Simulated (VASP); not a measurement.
# CdS (F-43m) in VASP: single point with PBE

Aim: the single point of CdS with PBE.

Program: VASP 6.6.1. These are calculated values, not measurements. Logs are shortened: lines on timing, memory, paths and dates and some standing lists are left out, and cuts for length are marked.

**1. The cell of the first run**

Symmetry: F-43m, No. 216, cubic system. The conventional cell has a = 5.852 Å, b = 5.852 Å, c = 5.852 Å, α = 90.00°, β = 90.00°, γ = 90.00°. Cd (site symmetry -43m) has 4 S at 2.53 Å within 3.3 Å. Within 3.3 Å of S (site symmetry -43m) lie 4 Cd at 2.53 Å.

**2. Single point, PBE**

INCAR reads:

```
  PREC = Accurate
  ENCUT = 500
  EDIFF = 1E-6
  ISMEAR = 0
  SIGMA = 0.02
  LREAL = False
  LASPH = True
  NELM = 120
  ALGO = Normal
  ISIF = 2
  LWAVE = False
  LCHARG = False
  GGA = PE
  NBANDS = 16
  GGA_COMPAT = False
```

KPOINTS reads:

```
regular mesh
0
Gamma
  8 8 8
```

POSCAR reads:

```
CdS
1.0
    0.0000000000      2.9259888216      2.9259888216
    2.9259888216      0.0000000000      2.9259888216
    2.9259888216      2.9259888216      0.0000000000
Cd S
1 1
Direct
    0.0000000000      0.0000000000      0.0000000000
    0.2500000000      0.2500000000      0.2500000000
```

Potentials or basis: VASP PAW PBE potentials, release 64 (Cd, S).

Started as:

```sh
$ cat potpaw_PBE.64/Cd/POTCAR potpaw_PBE.64/S/POTCAR > POTCAR
$ mpirun -np 1 vasp_std > vasp.out
```

OUTCAR:

```text
PREC = Accurate
   ENCUT = 500
   EDIFF = 1E-6
   ISMEAR = 0
   LREAL = False
   LASPH = True
   NELM = 120
   ISIF = 2
   GGA = PE

 ion  position               nearest neighbor table
   1  0.000  0.000  0.000-   2 2.53   2 2.53   2 2.53   2 2.53
   2  0.250  0.250  0.250-   1 2.53   1 2.53   1 2.53   1 2.53

  LATTYP: Found a face centered cubic cell.
 ALAT       =     5.8519776432

  Lattice vectors:

 A1 = (   0.0000000000,   2.9259888216,   2.9259888216)
 A2 = (   2.9259888216,   0.0000000000,   2.9259888216)
 A3 = (   2.9259888216,   2.9259888216,   0.0000000000)

Analysis of symmetry for initial positions (statically):
=====================================================================
 Subroutine PRICEL returns:
 Original cell was already a primitive cell.

 Routine SETGRP: Setting up the symmetry group for a
 face centered cubic supercell.

 Subroutine GETGRP returns: Found 24 space group operations
 (whereof 24 operations were pure point group operations)
 out of a pool of 48 trial point group operations.

The static configuration has the point symmetry T_d .

Analysis of symmetry for dynamics (positions and initial velocities):
=====================================================================
 Subroutine PRICEL returns:
 Original cell was already a primitive cell.

 Routine SETGRP: Setting up the symmetry group for a
 face centered cubic supercell.

 Subroutine GETGRP returns: Found 24 space group operations
 (whereof 24 operations were pure point group operations)
 out of a pool of 48 trial point group operations.

The dynamic configuration has the point symmetry T_d .

 Subroutine INISYM returns: Found 24 space group operations
 (whereof 24 operations are pure point group operations),
 and found     1 'primitive' translations

----------------------------------------------------------------------------------------

                                     Primitive cell

  volume of cell :      50.1012

  direct lattice vectors                    reciprocal lattice vectors
     0.000000000  2.925988822  2.925988822    -0.170882403  0.170882403  0.170882403
     2.925988822  0.000000000  2.925988822     0.170882403 -0.170882403  0.170882403
     2.925988822  2.925988822  0.000000000     0.170882403  0.170882403 -0.170882403

  length of vectors
     4.137973075  4.137973075  4.137973075     0.295977004  0.295977004  0.295977004

  position of ions in fractional coordinates (direct lattice)
     0.000000000  0.000000000  0.000000000
     0.250000000  0.250000000  0.250000000

  ion indices of the primitive-cell ions
   primitive index   ion index
                 1           1
                 2           2

----------------------------------------------------------------------------------------

 KPOINTS: regular mesh

Automatic generation of k-mesh.
 Grid dimensions read from file:
 generate k-points for:    8    8    8

 Generating k-lattice:

  Cartesian coordinates                     Fractional coordinates (reciprocal lattice)
    -0.021360300  0.021360300  0.021360300     0.125000000  0.000000000  0.000000000
     0.021360300 -0.021360300  0.021360300     0.000000000  0.125000000  0.000000000
     0.021360300  0.021360300 -0.021360300     0.000000000  0.000000000  0.125000000

  Length of vectors
     0.036997125  0.036997125  0.036997125

  Shift w.r.t. Gamma in fractional coordinates (k-lattice)
     0.000000000  0.000000000  0.000000000

 Subroutine IBZKPT returns following result:
 ===========================================

 Found     29 irreducible k-points:

 Following reciprocal coordinates:
            Coordinates               Weight
  0.000000  0.000000  0.000000      1.000000
  0.125000  0.000000  0.000000      8.000000
  0.250000  0.000000  0.000000      8.000000
  0.375000  0.000000  0.000000      8.000000
  0.500000  0.000000  0.000000      4.000000
  0.125000  0.125000  0.000000      6.000000
[... 16 lines left out ...]
  0.500000  0.250000  0.125000     48.000000
 -0.375000  0.250000  0.125000     24.000000
 [... further k-points ...]
   k-points           NKPTS =     29   k-points in BZ     NKDIM =     29   number of bands    NBANDS=     16
   number of dos      NEDOS =    301   number of ions     NIONS =      2
   total plane-waves  NPLWV =  27000
   dimension x,y,z NGX =    30 NGY =   30 NGZ =   30
   dimension x,y,z NGXF=    60 NGYF=   60 NGZF=   60
   ions per type =               1   1
   NGX,Y,Z   is equivalent  to a cutoff of  12.05, 12.05, 12.05 a.u.
   NGXF,Y,Z  is equivalent  to a cutoff of  24.11, 24.11, 24.11 a.u.
 SYSTEM =  unknown system
   PREC   = accura    normal or accurate (medium, high low for compatibility)
   ISTART =      0    job   : 0-new  1-cont  2-samecut
   ICHARG =      2    charge: 1-file 2-atom 10-const
   ISPIN  =      1    spin polarized calculation?
   LNONCOLLINEAR =      F non collinear calculations
   LSORBIT =      F    spin-orbit coupling
   LASPH  =      T    aspherical Exc in radial PAW
   ENCUT  =  500.0 eV  36.75 Ry    6.06 a.u.   7.54  7.54  7.54*2*pi/ulx,y,z
   NELM   =    120;   NELMIN=  2; NELMDL= -5     # of ELM steps
   EDIFF  = 0.1E-05   stopping-criterion for ELM
   LREAL  =      F    real-space projection
   EDIFFG = 0.1E-04   stopping-criterion for IOM
   NSW    =      0    number of steps for IOM
   IBRION =     -1    ionic relax: 0-MD 1-quasi-New 2-CG
   NFREE  =      0    steps in history (QN), initial steepest desc. (CG)
   ISIF   =      2    stress and relaxation
   ISYM   =      2    0-nonsym 1-usesym 2-fastsym
   POTIM  = 0.5000    time-step for ionic-motion
   TEBEG  =    0.0;   TEEND  =   0.0 temperature during run
   PSTRESS=    0.0 pullay stress
   NELECT =      18.0000    total number of electrons
   NUPDOWN=      -1.0000    fix difference up-down
   EMIN   =  10.00;   EMAX   =-10.00  energy-range for DOS
   EFERMI =   0.00;   METHOD = LEGACY
   ISMEAR =     0;   SIGMA  =   0.02  broadening in eV -4-tet -1-fermi 0-gaus
   EFERMI_NEDOS =   21; number of points for ismear=-14 and -15
   IALGO  =     38    algorithm
   IMIX   =      4    mixing-type and parameters
     AMIX     =   0.40;   BMIX     =  1.00
     AMIX_MAG =   1.60;   BMIX_MAG =  1.00
  volume/ion in A,a.u.               =      25.05       169.05
  Fermi-wavevector in a.u.,A,eV,Ry     =   1.163812  2.199287 18.428540  1.354459
  Thomas-Fermi vector in A             =   2.300358
   LORBIT       =      0    0 simple, 1 ext, 2 COOP (PROOUT), +10 PAW based schemes
   GGA     = PE    functional components
   LHFCALC =     F    Hartree Fock is set to
   AEXX    =    0.0000 exact exchange contribution
   IVDW    =     0    specifies the selected vdW correction
   LEPSILON=     F    determine dielectric tensor
   LRPA    =     F    only Hartree local field effects (RPA)
 non-spin polarized calculation
 Gauss-broadening in eV      SIGMA  =   0.02
  energy-cutoff  :      500.00
  volume of cell :       50.10
 maximum number of plane-waves:      1287
   NGX = 15   NGY = 15   NGZ = 15

 number of electron      17.9999998 magnetization

 Free energy of the ion-electron system (eV)
  ---------------------------------------------------
  ext. energy  EPLUGINS =         0.00000000
  ---------------------------------------------------
  free energy    TOTEN  =        -6.13000432 eV

  energy without entropy =       -6.13000432  energy(sigma->0) =       -6.13000432

 E-fermi :   1.3387     XC(G=0):  -9.1041

 val. band max:        1.2313171782   @ k =   0.0000   0.0000   0.0000
 cond. band min:       2.3594691221   @ k =   0.0000   0.0000   0.0000
 fundamental gap:      1.1281519439
 Fermi energy:         1.3387348295

 k-point     1 :       0.0000    0.0000    0.0000
  band No.  band energies     occupation
      1     -11.0791      2.00000
      2      -6.4620      2.00000
      3      -6.4620      2.00000
      4      -6.4620      2.00000
      5      -5.9953      2.00000
      6      -5.9953      2.00000
[... 8 lines left out ...]
     15      12.6970      0.00000
     16      12.6970      0.00000

 k-point     2 :       0.1250    0.0000    0.0000
  band No.  band energies     occupation
      1     -11.0184      2.00000
      2      -6.4400      2.00000
      3      -6.4400      2.00000
      4      -6.4086      2.00000
      5      -5.9963      2.00000
      6      -5.9963      2.00000
[... 8 lines left out ...]
     15      12.1034      0.00000
     16      13.2004      0.00000

 k-point     3 :       0.2500    0.0000    0.0000
  band No.  band energies     occupation
      1     -10.8709      2.00000
      2      -6.3925      2.00000
      3      -6.3925      2.00000
      4      -6.2184      2.00000
      5      -5.9911      2.00000
      6      -5.9911      2.00000
[... 8 lines left out ...]
     15      11.8685      0.00000
     16      12.5427      0.00000

 k-point     4 :       0.3750    0.0000    0.0000
  band No.  band energies     occupation
      1     -10.7235      2.00000
      2      -6.3558      2.00000
      3      -6.3558      2.00000
      4      -5.9716      2.00000
      5      -5.9716      2.00000
      6      -5.8719      2.00000
[... 8 lines left out ...]
     15      12.7177      0.00000
     16      12.7177      0.00000

 k-point     5 :       0.5000    0.0000    0.0000
  band No.  band energies     occupation
      1     -10.6629      2.00000
      2      -6.3446      2.00000
      3      -6.3446      2.00000
      4      -5.9585      2.00000
      5      -5.9585      2.00000
      6      -5.6239      2.00000
[... 8 lines left out ...]
     15      13.7600      0.00000
     16      13.7600      0.00000

 k-point     6 :       0.1250    0.1250    0.0000
  band No.  band energies     occupation
      1     -10.9983      2.00000
      2      -6.4189      2.00000
      3      -6.4189      2.00000
      4      -6.4185      2.00000
      5      -6.0109      2.00000
      6      -5.9830      2.00000
[... 8 lines left out ...]
     15      12.7990      0.00000
     16      13.8304      0.00000
[... 267 lines left out ...]
 k-point    21 :       0.5000    0.5000    0.0000
  band No.  band energies     occupation
      1     -10.5344      2.00000
      2      -6.2512      2.00000
      3      -6.1223      2.00000
      4      -6.1223      2.00000
      5      -5.9106      2.00000
      6      -5.5600      2.00000
[... 8 lines left out ...]
     15      13.5938      0.00000
     16      14.7047      0.00000

 k-point    22 :       0.3750    0.2500    0.1250
  band No.  band energies     occupation
      1     -10.7626      2.00000
      2      -6.3414      2.00000
      3      -6.3160      2.00000
      4      -6.1539      2.00000
      5      -5.9874      2.00000
      6      -5.9357      2.00000
[... 8 lines left out ...]
     15      13.2205      0.00000
     16      15.0843      0.00000

 k-point    23 :       0.5000    0.2500    0.1250
  band No.  band energies     occupation
      1     -10.6468      2.00000
      2      -6.3065      2.00000
      3      -6.2814      2.00000
      4      -6.0585      2.00000
      5      -5.9625      2.00000
      6      -5.7079      2.00000
[... 8 lines left out ...]
     15      14.0185      0.00000
     16      14.3011      0.00000

 k-point    24 :      -0.3750    0.2500    0.1250
  band No.  band energies     occupation
      1     -10.5995      2.00000
      2      -6.3018      2.00000
      3      -6.2650      2.00000
      4      -6.0199      2.00000
      5      -5.9691      2.00000
      6      -5.5127      2.00000
[... 8 lines left out ...]
     15      13.5076      0.00000
     16      14.3703      0.00000

 [... further k-points ...]
[... 5 lines left out ...]
  --------------------------------------------------------------------------------------
  -------------------------------------------------------------------------------------
  Total        0.7982413      0.7982413      0.7982413      0.0000000      0.0000000     -0.0000000
  in kB       25.5268235     25.5268235     25.5268235      0.0000000      0.0000000     -0.0000000
  external PRESSURE =      25.5268235 kB  Pullay stress =       0.0000000 kB

 VOLUME and BASIS-vectors are now :
 -----------------------------------------------------------------------------
  energy-cutoff  :      500.00
  volume of cell :       50.10
      direct lattice vectors                 reciprocal lattice vectors
     0.000000000  2.925988822  2.925988822    -0.170882403  0.170882403  0.170882403
     2.925988822  0.000000000  2.925988822     0.170882403 -0.170882403  0.170882403
     2.925988822  2.925988822  0.000000000     0.170882403  0.170882403 -0.170882403

 POSITION                                       TOTAL-FORCE (eV/Angst)
 -----------------------------------------------------------------------------------
      0.00000      0.00000      0.00000         0.000000      0.000000      0.000000
      1.46299      1.46299      1.46299        -0.000000     -0.000000     -0.000000
 -----------------------------------------------------------------------------------
    total drift:                                0.000000      0.000000     -0.000000

  FREE ENERGIE OF THE ION-ELECTRON SYSTEM (eV)
  ---------------------------------------------------
  free  energy   TOTEN  =        -6.1300043169 eV

  energy  without entropy=       -6.1300043169  energy(sigma->0) =       -6.13000432
```

Run time: 14 s. Hardware: 1 thread of Intel Xeon 8481C, shared host; peak memory 0.17 GiB.

What came out:

```yaml
Free_energy: -6.1300 eV
Pressure: 2.6 GPa
Band_gap_on_the_k_mesh: 1.13 eV
```
